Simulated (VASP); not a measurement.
Al3Ga13P16:

```
Ga Al P
1.0
    10.88895    0.00000    0.00000
     0.00000   10.88895    0.00000
     0.00000    0.00000   10.88895
Ga Al P
26 6 32
Direct
  0.99959 0.99952 0.00038
  0.00029 0.99977 0.50182
  0.99760 0.49778 0.00150
  0.99909 0.50184 0.50138
  0.49924 0.99870 0.00033
  0.49975 0.99928 0.50096
  0.24853 0.25193 0.99835
  0.24857 0.25252 0.49939
  0.25072 0.75029 0.50231
  0.75105 0.24615 0.00089
  0.74884 0.24995 0.50071
  0.75143 0.75078 0.99952
  0.74973 0.75137 0.49718
  0.24813 0.00009 0.74830
  0.25063 0.49869 0.24860
  0.25059 0.49917 0.75021
  0.75125 0.00156 0.25106
  0.74774 0.00040 0.74846
  0.74720 0.50128 0.25095
  0.74938 0.50039 0.75193
  0.99799 0.75217 0.25022
  0.99909 0.74623 0.75033
  0.49909 0.24957 0.24959
  0.49767 0.25221 0.74854
  0.49906 0.74943 0.25108
  0.50024 0.74876 0.74983
  0.50020 0.50386 0.00084
  0.49700 0.49988 0.49982
  0.25055 0.74877 0.99967
  0.25240 0.00499 0.24928
  0.99869 0.24829 0.25134
  0.99728 0.25331 0.75169
  0.12474 0.12951 0.12634
  0.12316 0.12337 0.62525
  0.12353 0.62406 0.12562
  0.12329 0.62352 0.62551
  0.62519 0.12357 0.12048
  0.62630 0.12607 0.62146
  0.62678 0.62190 0.12651
  0.62292 0.62694 0.62566
  0.37585 0.37512 0.12321
  0.37570 0.37145 0.62067
  0.37483 0.87618 0.12670
  0.37790 0.87570 0.62568
  0.87700 0.37788 0.12338
  0.87315 0.37407 0.62473
  0.87559 0.87724 0.12429
  0.87694 0.87219 0.62549
  0.37408 0.12467 0.37764
  0.37710 0.12591 0.87536
  0.37879 0.62268 0.37453
  0.37601 0.62684 0.87634
  0.87536 0.12433 0.37722
  0.87446 0.12209 0.87555
  0.87164 0.62448 0.37448
  0.87418 0.62471 0.87326
  0.12614 0.37496 0.37523
  0.12250 0.37339 0.87803
  0.12291 0.87499 0.37204
  0.12320 0.87623 0.87423
  0.62495 0.37694 0.37436
  0.62371 0.37442 0.87463
  0.62589 0.87353 0.37407
  0.62702 0.87522 0.87396
```

* Program: VASP 6.6.1
* Task: relaxation of volume and atoms at fixed shape
* Functional: PBEsol
* Potentials or basis: VASP PAW PBE potentials, release 64 (Ga_d, Al, P)
* Cutoff: 600 eV
* k mesh: 1 × 1 × 1, shifted
* Occupations: fermi-dirac, width 0.05 eV
* Spin: no spin polarisation

At the start: pressure 0.1 GPa; volume 20.17 Å³/atom.

Q: How do energy, volume and symmetry change on relaxing?

A: Over 10 steps the energy falls by 6.1 meV/atom; space group P1 (No. 1, to 0.1 Å) before and after.

The path:
```csv
step,energy change (eV),largest force (eV/Å),pressure (GPa),volume (Å³)
1,0.0000,0.9934,0.08,1291.09
2,-0.3510,0.2416,-0.14,1292.91
3,-0.3558,0.1738,-0.15,1293.15
4,-0.3753,0.0886,0.06,1289.52
5,-0.3773,0.0996,0.19,1287.48
6,-0.3855,0.0648,0.01,1290.78
7,-0.3861,0.0683,-0.08,1291.98
8,-0.3904,0.0372,-0.02,1290.96
9,-0.3910,0.0368,0.02,1290.46
10,-0.3924,0.0224,-0.03,1290.76
```

Final structure:
```yaml
crystal:
  lattice:
    - [10.88800, 0.00000, 0.00000]
    - [0.00000, 10.88800, 0.00000]
    - [0.00000, 0.00000, 10.88800]
  atoms:
    - { symbol: Ga, position: [0.99990, 0.00013, 0.99972] }
    - { symbol: Ga, position: [0.99975, 0.99889, 0.50054] }
    - { symbol: Ga, position: [0.99925, 0.49999, 0.00059] }
    - { symbol: Ga, position: [0.99963, 0.50094, 0.50025] }
    - { symbol: Ga, position: [0.50011, 0.99981, 0.99952] }
    - { symbol: Ga, position: [0.49989, 0.00009, 0.50009] }
    - { symbol: Ga, position: [0.25022, 0.25049, 0.99941] }
    - { symbol: Ga, position: [0.24928, 0.25012, 0.50025] }
    - { symbol: Ga, position: [0.24967, 0.75005, 0.50004] }
    - { symbol: Ga, position: [0.74930, 0.24931, 0.99979] }
    - { symbol: Ga, position: [0.74943, 0.25002, 0.49976] }
    - { symbol: Ga, position: [0.75056, 0.75082, 0.00007] }
    - { symbol: Ga, position: [0.74978, 0.75017, 0.49983] }
    - { symbol: Ga, position: [0.24981, 0.00006, 0.74958] }
    - { symbol: Ga, position: [0.24952, 0.50000, 0.24996] }
    - { symbol: Ga, position: [0.24952, 0.49991, 0.74994] }
    - { symbol: Ga, position: [0.74966, 0.00021, 0.24999] }
    - { symbol: Ga, position: [0.74977, 0.99959, 0.74950] }
    - { symbol: Ga, position: [0.74975, 0.50027, 0.24989] }
    - { symbol: Ga, position: [0.74933, 0.50023, 0.75013] }
    - { symbol: Ga, position: [0.99940, 0.75011, 0.25056] }
    - { symbol: Ga, position: [0.99977, 0.74933, 0.75007] }
    - { symbol: Ga, position: [0.49973, 0.24959, 0.24964] }
    - { symbol: Ga, position: [0.49962, 0.24934, 0.74983] }
    - { symbol: Ga, position: [0.50005, 0.75037, 0.25016] }
    - { symbol: Ga, position: [0.49969, 0.75045, 0.74985] }
    - { symbol: Al, position: [0.50033, 0.50026, 0.99981] }
    - { symbol: Al, position: [0.49925, 0.49984, 0.49991] }
    - { symbol: Al, position: [0.24954, 0.75008, 0.99996] }
    - { symbol: Al, position: [0.25001, 0.00055, 0.24998] }
    - { symbol: Al, position: [0.99934, 0.25018, 0.25026] }
    - { symbol: Al, position: [0.99904, 0.25027, 0.75009] }
    - { symbol: P, position: [0.12488, 0.12563, 0.12431] }
    - { symbol: P, position: [0.12443, 0.12474, 0.62487] }
    - { symbol: P, position: [0.12402, 0.62494, 0.12546] }
    - { symbol: P, position: [0.12498, 0.62511, 0.62508] }
    - { symbol: P, position: [0.62445, 0.12465, 0.12471] }
    - { symbol: P, position: [0.62480, 0.12485, 0.62493] }
    - { symbol: P, position: [0.62538, 0.62590, 0.12519] }
    - { symbol: P, position: [0.62462, 0.62545, 0.62504] }
    - { symbol: P, position: [0.37481, 0.37502, 0.12504] }
    - { symbol: P, position: [0.37426, 0.37440, 0.62543] }
    - { symbol: P, position: [0.37535, 0.87520, 0.12495] }
    - { symbol: P, position: [0.37477, 0.87512, 0.62486] }
    - { symbol: P, position: [0.87379, 0.37487, 0.12475] }
    - { symbol: P, position: [0.87414, 0.37580, 0.62453] }
    - { symbol: P, position: [0.87536, 0.87555, 0.12526] }
    - { symbol: P, position: [0.87489, 0.87420, 0.62517] }
    - { symbol: P, position: [0.37499, 0.12557, 0.37563] }
    - { symbol: P, position: [0.37486, 0.12472, 0.87485] }
    - { symbol: P, position: [0.37439, 0.62543, 0.37451] }
    - { symbol: P, position: [0.37473, 0.62513, 0.87443] }
    - { symbol: P, position: [0.87473, 0.12433, 0.37589] }
    - { symbol: P, position: [0.87417, 0.12436, 0.87516] }
    - { symbol: P, position: [0.87455, 0.62515, 0.37498] }
    - { symbol: P, position: [0.87476, 0.62476, 0.87522] }
    - { symbol: P, position: [0.12459, 0.37572, 0.37554] }
    - { symbol: P, position: [0.12450, 0.37562, 0.87535] }
    - { symbol: P, position: [0.12467, 0.87487, 0.37519] }
    - { symbol: P, position: [0.12441, 0.87521, 0.87444] }
    - { symbol: P, position: [0.62472, 0.37476, 0.37435] }
    - { symbol: P, position: [0.62479, 0.37426, 0.87457] }
    - { symbol: P, position: [0.62477, 0.87521, 0.37501] }
    - { symbol: P, position: [0.62492, 0.87505, 0.87470] }
```

Caveat: the PAW data sets were made with another functional, which shifts forces and pressure a little.

The PBEsol cell relaxation behind this (64 atoms in its input) took 37 min of wall time on one NVIDIA H100 GPU, with one MPI rank of AMD EPYC 7R13 (Zen 3). Command: `mpirun -np 1 vasp_std > vasp.out`. The host and GPU were shared with other jobs, which can slow a run.
